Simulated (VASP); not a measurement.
# FeSi2 (Pmmm) in VASP: notebook

FeSi2 is run at these levels: PBEsol; tasks: single point.

All numbers are computed with VASP 6.6.1; they aren't measurements. Logs are shortened: lines on timing, memory, paths and dates and some standing lists are left out, and cuts for length are marked.

## Step 1: The cell of the first run

It takes space group Pmmm (No. 47, orthorhombic). Conventional cell: a = 2.596 Å, b = 2.691 Å, c = 5.133 Å, α = 90.00°, β = 90.00°, γ = 90.00°. Fe (site symmetry mmm) has 8 Si at 2.34 Å and 4 Fe at 2.60 to 2.69 Å within 3.1 Å. Si (site symmetry mm2) has 6 Si at 2.33 to 2.80 Å and 4 Fe at 2.34 Å within 3.1 Å.

## Step 2: Single point, PBEsol (uniaxial strain along a: -3.0 %, then relaxed in part)

File INCAR:

```
SYSTEM = FeSi2
PREC     = Accurate       ! precision mode
ENCUT    = 520            ! plane-wave cutoff, eV
EDIFF    = 1E-6           ! SCF threshold, eV
ISMEAR   = 0              ! smearing method
SIGMA    = 0.1            ! smearing width, eV
LREAL    = .False.        ! projectors in reciprocal space
LASPH    = .True.         ! aspherical terms in the spheres
NELM     = 100            ! most SCF steps
ALGO     = Normal         ! electronic algorithm
ISIF     = 2              ! what is computed and relaxed
LWAVE    = .False.        ! write WAVECAR
LCHARG   = .False.        ! write CHGCAR
GGA      = PS             ! functional
NBANDS   = 15             ! bands
```

File KPOINTS:

```
regular mesh
0
Gamma
  16 16 8
  0 0 0
```

File POSCAR:

```
FeSi2
1.0
    2.5959931288      0.0000000000      0.0000000000
    0.0000000000      2.6909749620      0.0000000000
    0.0000000000      0.0000000000      5.1333031973
Fe Si
1 2
Direct
    0.0000000000      0.0000000000      0.0000000000
    0.5000000000      0.5000000000      0.2730303224
    0.5000000000      0.5000000000      0.7269696776
```

Potentials or basis: VASP PAW PBE potentials, release 64 (Fe, Si).

Started as:

```console
> cat potpaw_PBE.64/Fe/POTCAR potpaw_PBE.64/Si/POTCAR > POTCAR
> mpirun -np 1 vasp_std > vasp.out
```

OUTCAR:

```text
SYSTEM = FeSi2
   PREC = Accurate
   ENCUT = 520
   EDIFF = 1E-6
   ISMEAR = 0
   LREAL = .False.
   LASPH = .True.
   NELM = 100
   ISIF = 2
   GGA = PS

 ion  position               nearest neighbor table
   1  0.000  0.000  0.000-   2 2.34   3 2.34   2 2.34   3 2.34   2 2.34   3 2.34   2 2.34   3 2.34

   2  0.500  0.500  0.273-   3 2.33   1 2.34   1 2.34   1 2.34   1 2.34   3 2.80
   3  0.500  0.500  0.727-   2 2.33   1 2.34   1 2.34   1 2.34   1 2.34   2 2.80

  LATTYP: Found a simple orthorhombic cell.
 ALAT       =     2.5959931288
 B/A-ratio  =     1.0365878600
 C/A-ratio  =     1.9773947552

  Lattice vectors:

 A1 = (   2.5959931288,   0.0000000000,   0.0000000000)
 A2 = (   0.0000000000,   2.6909749620,   0.0000000000)
 A3 = (   0.0000000000,   0.0000000000,   5.1333031973)

Analysis of symmetry for initial positions (statically):
=====================================================================
 Subroutine PRICEL returns:
 Original cell was already a primitive cell.

 Routine SETGRP: Setting up the symmetry group for a
 simple orthorhombic supercell.

 Subroutine GETGRP returns: Found  8 space group operations
 (whereof  8 operations were pure point group operations)
 out of a pool of  8 trial point group operations.

The static configuration has the point symmetry D_2h.

Analysis of symmetry for dynamics (positions and initial velocities):
=====================================================================
 Subroutine PRICEL returns:
 Original cell was already a primitive cell.

 Routine SETGRP: Setting up the symmetry group for a
 simple orthorhombic supercell.

 Subroutine GETGRP returns: Found  8 space group operations
 (whereof  8 operations were pure point group operations)
 out of a pool of  8 trial point group operations.

The dynamic configuration has the point symmetry D_2h.

 Subroutine INISYM returns: Found  8 space group operations
 (whereof  8 operations are pure point group operations),
 and found     1 'primitive' translations

----------------------------------------------------------------------------------------

                                     Primitive cell

  volume of cell :      35.8600

  direct lattice vectors                    reciprocal lattice vectors
     2.595993129  0.000000000  0.000000000     0.385209032  0.000000000  0.000000000
     0.000000000  2.690974962  0.000000000     0.000000000  0.371612525  0.000000000
     0.000000000  0.000000000  5.133303197     0.000000000  0.000000000  0.194806338

  length of vectors
[... 98 lines left out ...]
   EFERMI =   0.00;   METHOD = LEGACY
   ISMEAR =     0;   SIGMA  =   0.10  broadening in eV -4-tet -1-fermi 0-gaus
   EFERMI_NEDOS =   21; number of points for ismear=-14 and -15
   IALGO  =     38    algorithm
   IMIX   =      4    mixing-type and parameters
     AMIX     =   0.40;   BMIX     =  1.00
     AMIX_MAG =   1.60;   BMIX_MAG =  1.00
  volume/ion in A,a.u.               =      11.95        80.67
  Fermi-wavevector in a.u.,A,eV,Ry     =   1.250964  2.363979 21.291903  1.564911
  Thomas-Fermi vector in A             =   2.384934
   LORBIT       =      0    0 simple, 1 ext, 2 COOP (PROOUT), +10 PAW based schemes
   GGA     = PS    functional components
   LHFCALC =     F    Hartree Fock is set to
   AEXX    =    0.0000 exact exchange contribution
   IVDW    =     0    specifies the selected vdW correction
   LEPSILON=     F    determine dielectric tensor
   LRPA    =     F    only Hartree local field effects (RPA)
 non-spin polarized calculation
 Gauss-broadening in eV      SIGMA  =   0.10
  energy-cutoff  :      520.00
  volume of cell :       35.86
 maximum number of plane-waves:       984
 NGX is ok and might be reduce to    20
   NGX =  9   NGY = 11   NGZ = 19

 number of electron      15.9999993 magnetization

 Free energy of the ion-electron system (eV)
  ---------------------------------------------------
  ext. energy  EPLUGINS =         0.00000000
  ---------------------------------------------------
  free energy    TOTEN  =       -21.91458928 eV

  energy without entropy =      -21.90942682  energy(sigma->0) =      -21.91200805

 E-fermi :  10.3202     XC(G=0): -12.2193

 val. band max:       10.3181427651   @ k =   0.2500   0.5000   0.0000
 cond. band min:      10.3238990255   @ k =   0.0625   0.3125   0.0000
 fundamental gap:      0.0057562603
 Fermi energy:        10.3202228138

 k-point     1 :       0.0000    0.0000    0.0000
  band No.  band energies     occupation
      1      -3.8815      2.00000
      2       0.8382      2.00000
      3       2.1187      2.00000
      4       6.6334      2.00000
      5       8.4930      2.00000
      6       8.6219      2.00000
      7       9.0097      2.00000
      8       9.7858      2.00000
      9      14.5728      0.00000
     10      15.9643      0.00000
     11      16.5145      0.00000
     12      17.4609      0.00000
     13      18.4115      0.00000
     14      18.4721      0.00000
[... 401 lines left out ...]
      2       2.4716      2.00000
      3       4.2631      2.00000
      4       5.4908      2.00000
      5       7.1739      2.00000
      6       8.1024      2.00000
      7       8.3791      2.00000
      8       9.1741      2.00000
      9      10.4821      0.02204
     10      13.5414      0.00000
     11      14.3923      0.00000
     12      15.1445      0.00000
     13      17.9474      0.00000
     14      19.2705      0.00000
     15      19.9675      0.00000

 [... further k-points ...]

------------------------ aborting loop because EDIFF is reached ----------------------------------------

  FORCE on cell =-STRESS in cart. coord.  units (eV):
  Direction    XX          YY          ZZ          XY          YZ          ZX
  --------------------------------------------------------------------------------------
  -------------------------------------------------------------------------------------
  Total        2.6791291      0.1031330      0.1158477      0.0000000      0.0000000      0.0000000
  in kB      119.6999914      4.6078462      5.1759255      0.0000000      0.0000000      0.0000000
  external PRESSURE =      43.1612544 kB  Pullay stress =       0.0000000 kB

 VOLUME and BASIS-vectors are now :
 -----------------------------------------------------------------------------
  energy-cutoff  :      520.00
  volume of cell :       35.86
      direct lattice vectors                 reciprocal lattice vectors
     2.595993129  0.000000000  0.000000000     0.385209032  0.000000000  0.000000000
     0.000000000  2.690974962  0.000000000     0.000000000  0.371612525  0.000000000
     0.000000000  0.000000000  5.133303197     0.000000000  0.000000000  0.194806338

 POSITION                                       TOTAL-FORCE (eV/Angst)
 -----------------------------------------------------------------------------------
      0.00000      0.00000      0.00000         0.000000      0.000000      0.000000
      1.29800      1.34549      1.40155         0.000000      0.000000      0.023972
      1.29800      1.34549      3.73176         0.000000      0.000000     -0.023972
 -----------------------------------------------------------------------------------
    total drift:                                0.000000      0.000000      0.000000

  FREE ENERGIE OF THE ION-ELECTRON SYSTEM (eV)
  ---------------------------------------------------
  free  energy   TOTEN  =       -21.9145892750 eV

  energy  without entropy=      -21.9094268186  energy(sigma->0) =      -21.91200805
```

stdout:

```text
POSCAR found type information on POSCAR FeSi
 POSCAR found :  2 types and       3 ions
 scaLAPACK will be used
 -----------------------------------------------------------------------------
|                                                                             |
|                                                                             |
|     You enforced a specific xc type in the INCAR file but a different       |
|     I HOPE YOU KNOW WHAT YOU ARE DOING!                                     |
|                                                                             |
 -----------------------------------------------------------------------------

 LDA part: xc-table for (Slater+PW92), standard interpolation
 POSCAR, INCAR and KPOINTS ok, starting setup
 FFT: planning ... GRIDC
 FFT: planning ... GRID_SOFT
 FFT: planning ... GRID
 WAVECAR not read
 entering main loop
```

It took 2 min on 1 thread of Intel Xeon Platinum 8488C (Sapphire Rapids), shared host; peak memory 0.32 GiB.

Results:

| Item | Value |
| --- | --- |
| Free energy | -21.9146 eV |
| Pressure | 4.3 GPa |
| Largest force | 0.024 eV/Å |
| Band gap on the k mesh | zero (bands 8 and 9 overlap by 0.46 eV) |

Forces in eV/Å, atoms in the order of the input:
```
Fe   0.000  0.000  0.000
Si   0.000  0.000  0.024
Si   0.000  0.000 -0.024
```

Caveat: the cell differs from its parent crystal (uniaxial strain along a: -3.0 %, then relaxed in part); the stress differs along the axes, from 0 to 12 GPa; the PAW data sets were made with another functional, which shifts forces and pressure a little; the run has no spin polarisation.

## Step 3: Single point, PBEsol (uniaxial strain along a: -3.0 %)

File INCAR:

```
ALGO = Normal ; EDIFF = 1E-7
ENCUT = 520 ; GGA = PS
ISIF = 2 ; ISMEAR = 0
LASPH = True ; LCHARG = False
LREAL = False ; LWAVE = False
NBANDS = 15 ; NELM = 100
PREC = Accurate ; SIGMA = 0.1
```

File KPOINTS:

```
k-points
0
Gamma
  16 16 8
```

File POSCAR:

```
FeSi2
1.0
    2.5959931288      0.0000000000      0.0000000000
    0.0000000000      2.6963536879      0.0000000000
    0.0000000000      0.0000000000      5.1446600281
Fe Si
1 2
Direct
    0.0000000000      0.0000000000      0.0000000000
    0.5000000000      0.5000000000      0.2726802309
    0.5000000000      0.5000000000      0.7273197691
```

Potentials or basis: VASP PAW PBE potentials, release 64 (Fe, Si).

Started as:

```console
> cat potpaw_PBE.64/Fe/POTCAR potpaw_PBE.64/Si/POTCAR > POTCAR
> mpirun -np 1 vasp_std > vasp.out
```

It took 2.6 min on 1 thread of Intel Xeon Platinum 8488C (Sapphire Rapids), shared host; peak memory 0.32 GiB.

It converged, with:

| Property | Result |
| --- | --- |
| Free energy | -21.9144 eV |
| Pressure | 3.5 GPa |
| Largest force | 0.068 eV/Å |
| Band gap on the k mesh | zero (bands 8 and 9 overlap by 0.45 eV) |

Forces on the atoms (eV/Å):
```
Fe   0.000  0.000  0.000
Si   0.000  0.000  0.068
Si   0.000  0.000 -0.068
```

Stress tensor (GPa, compression positive):
```
11.59  0.00  0.00
 0.00 -0.40  0.00
 0.00  0.00 -0.79
```

Levels at points of the mesh, in eV from the Fermi level:
```tsv
k point	band 6	band 7	band 8	band 9	band 10	band 11
(0.00, 0.00, 0.00)	-1.70	-1.30	-0.53	4.21	5.68	6.13
(0.50, 0.00, 0.00)	-3.24	-2.22	-1.19	0.15	1.61	2.51
(0.00, 0.50, 0.00)	-3.34	-1.82	-0.94	0.03	1.29	2.11
(0.50, 0.50, 0.00)	-3.15	-2.35	0.26	0.68	2.70	2.79
(0.00, 0.00, 0.50)	-1.75	-1.33	-0.53	2.37	5.39	6.34
(0.50, 0.00, 0.50)	-2.49	-2.21	-1.21	0.91	2.58	4.67
(0.00, 0.50, 0.50)	-2.62	-1.82	-0.95	0.51	2.00	4.64
(0.50, 0.50, 0.50)	-3.04	-1.89	0.15	0.26	0.47	1.04
```

Caveat: the cell differs from its parent crystal (uniaxial strain along a: -3.0 %); the stress differs along the axes, from -1 to 12 GPa; the PAW data sets were made with another functional, which shifts forces and pressure a little; the run has no spin polarisation. Spin polarisation is off, so any magnetic state and its effect on volume and gap are missing.

## Step 4: Single point, PBEsol (uniaxial strain along a: +1.0 %, then relaxed in part)

File INCAR:

```
PREC = Accurate ; ENCUT = 520
EDIFF = 1E-6 ; ISMEAR = 0
SIGMA = 0.1 ; LREAL = F
LASPH = T ; NELM = 100
ALGO = Normal ; ISIF = 2
LWAVE = F ; LCHARG = F
GGA = PS ; NBANDS = 15
```

File KPOINTS:

```
Automatic mesh
0
Gamma
  16 16 8
```

File POSCAR:

```
FeSi2
1.0
    2.7030443918      0.0000000000      0.0000000000
    0.0000000000      2.6714231129      0.0000000000
    0.0000000000      0.0000000000      5.0973392573
Fe Si
1 2
Direct
    0.0000000000      0.0000000000      0.0000000000
    0.5000000000      0.5000000000      0.2715360789
    0.5000000000      0.5000000000      0.7284639211
```

Started as:

```console
> cat potpaw_PBE.64/Fe/POTCAR potpaw_PBE.64/Si/POTCAR > POTCAR
> mpirun -np 1 vasp_std > vasp.out
```

It took 1.9 min on 1 thread of Intel Xeon Platinum 8488C (Sapphire Rapids), shared host; peak memory 0.32 GiB.

It converged, with:

```yaml
Free_energy: -21.9510 eV
Pressure: -0.6 GPa
Largest_force: 0.019 eV/Å
Band_gap_on_the_k_mesh: zero (bands 8 and 9 overlap by 0.32 eV)
```

Forces on the atoms (eV/Å):
```
Fe   0.000  0.000  0.000
Si   0.000  0.000  0.019
Si   0.000  0.000 -0.019
```

Stress tensor (GPa, compression positive):
```
-2.75  0.00  0.00
 0.00  0.45  0.00
 0.00  0.00  0.50
```

Levels at points of the mesh, in eV from the Fermi level:
```
           k point  band 6  band 7  band 8  band 9  band 10  band 11
(0.00, 0.00, 0.00)   -1.58   -1.45   -0.65    4.30     4.74     6.70
(0.50, 0.00, 0.00)   -3.20   -2.04   -1.06    0.08     1.46     2.25
(0.00, 0.50, 0.00)   -3.18   -2.16   -1.14    0.13     1.56     2.36
(0.50, 0.50, 0.00)   -3.29   -2.25    0.15    0.51     2.58     2.91
(0.00, 0.00, 0.50)   -1.63   -1.50   -0.65    2.58     5.47     5.91
(0.50, 0.00, 0.50)   -2.45   -2.03   -1.07    0.52     2.36     4.86
(0.00, 0.50, 0.50)   -2.41   -2.15   -1.15    0.65     2.53     4.96
(0.50, 0.50, 0.50)   -3.23   -1.78    0.15    0.34     0.44     1.15
```

Caveat: the cell differs from its parent crystal (uniaxial strain along a: +1.0 %, then relaxed in part); the PAW data sets were made with another functional, which shifts forces and pressure a little; the run has no spin polarisation. Spin polarisation is off, so any magnetic state and its effect on volume and gap are missing.

## Step 5: Single point, PBEsol (uniaxial strain along a: +1.0 %)

File INCAR:

```
PREC = Accurate
ENCUT = 520
EDIFF = 1E-6
ISMEAR = 0
SIGMA = 0.1
LREAL = False
LASPH = True
NELM = 80
ALGO = Normal
ISIF = 2
LWAVE = False
LCHARG = True
GGA = PS
LELF = True
LVHAR = True
NBANDS = 15
```

File KPOINTS:

```
regular mesh
0
Gamma
  16 16 8
```

File POSCAR:

```
FeSi2
1.0
    2.7030443918      0.0000000000      0.0000000000
    0.0000000000      2.6695908721      0.0000000000
    0.0000000000      0.0000000000      5.0935964050
Fe Si
1 2
Direct
    0.0000000000      0.0000000000      0.0000000000
    0.5000000000      0.5000000000      0.2719321960
    0.5000000000      0.5000000000      0.7280678040
```

Started as:

```console
> cat potpaw_PBE.64/Fe/POTCAR potpaw_PBE.64/Si/POTCAR > POTCAR
> mpirun -np 1 vasp_std > vasp.out
```

Wall time 1.8 min (1 thread of Intel Xeon Platinum 8488C (Sapphire Rapids), shared host); peak memory 0.33 GiB.

The run converged. Its results:

- Free energy: -21.9508 eV
- Pressure: -0.4 GPa
- Largest force: 0.044 eV/Å
- Band gap on the k mesh: zero (bands 8 and 9 overlap by 0.32 eV)

Forces on the atoms (eV/Å):
```
Fe   0.000  0.000  0.000
Si   0.000  0.000 -0.044
Si   0.000  0.000  0.044
```

Stress tensor (GPa, compression positive):
```
-2.75  0.00  0.00
 0.00  0.66  0.00
 0.00  0.00  0.97
```

Levels at points of the mesh, in eV from the Fermi level:
```csv
k point,band 4,band 5,band 6,band 7,band 8,band 9,band 10,band 11,band 12,band 13
"(0.00, 0.00, 0.00)",-3.60,-1.63,-1.58,-1.45,-0.64,4.29,4.75,6.72,7.11,8.02
"(0.50, 0.00, 0.00)",-4.56,-3.75,-3.21,-2.03,-1.06,0.08,1.47,2.25,7.95,8.64
"(0.00, 0.50, 0.00)",-4.42,-3.76,-3.18,-2.15,-1.14,0.13,1.57,2.36,7.94,8.39
"(0.50, 0.50, 0.00)",-4.55,-4.40,-3.31,-2.26,0.16,0.52,2.58,2.90,3.03,3.46
"(0.00, 0.00, 0.50)",-3.58,-2.30,-1.63,-1.49,-0.64,2.60,5.47,5.94,6.34,6.47
"(0.50, 0.00, 0.50)",-6.27,-3.20,-2.45,-2.02,-1.07,0.53,2.37,4.86,4.98,7.99
"(0.00, 0.50, 0.50)",-6.27,-3.13,-2.41,-2.15,-1.15,0.66,2.56,4.96,4.99,7.98
"(0.50, 0.50, 0.50)",-4.60,-3.36,-3.22,-1.78,0.16,0.32,0.43,1.14,2.87,3.92
```

Caveat: the cell differs from its parent crystal (uniaxial strain along a: +1.0 %); the PAW data sets were made with another functional, which shifts forces and pressure a little; the run has no spin polarisation. Spin polarisation is off, so any magnetic state and its effect on volume and gap are missing.

## Step 6: The runs side by side

```tsv
cell	gap on the mesh (eV)	pressure (GPa)	largest force (eV/Å)
a = 2.596, b = 2.691, c = 5.133 Å, 3 atoms, atomic positions A	none	4.3	0.02
a = 2.596, b = 2.696, c = 5.145 Å, 3 atoms, atomic positions B	none	3.5	0.07
a = 2.703, b = 2.671, c = 5.097 Å, 3 atoms, atomic positions C	none	-0.6	0.02
a = 2.703, b = 2.670, c = 5.094 Å, 3 atoms, atomic positions D	none	-0.4	0.04
```

Alike in all rows: task single point; level PBEsol; potentials or basis VASP PAW PBE potentials, release 64 (Fe, Si); no spin polarisation; k mesh 16 × 16 × 8; cutoff (eV) 520; smearing gaussian 0.1 eV.

Caveats: the PAW data sets were made with another functional, which shifts forces and pressure a little; the run has no spin polarisation; the stress differs along the axes, from 0 to 12 GPa (at least some runs); the stress differs along the axes, from -1 to 12 GPa (at least some runs).

Total energies depend on the potentials used, so only differences within one code and one set of settings carry meaning.
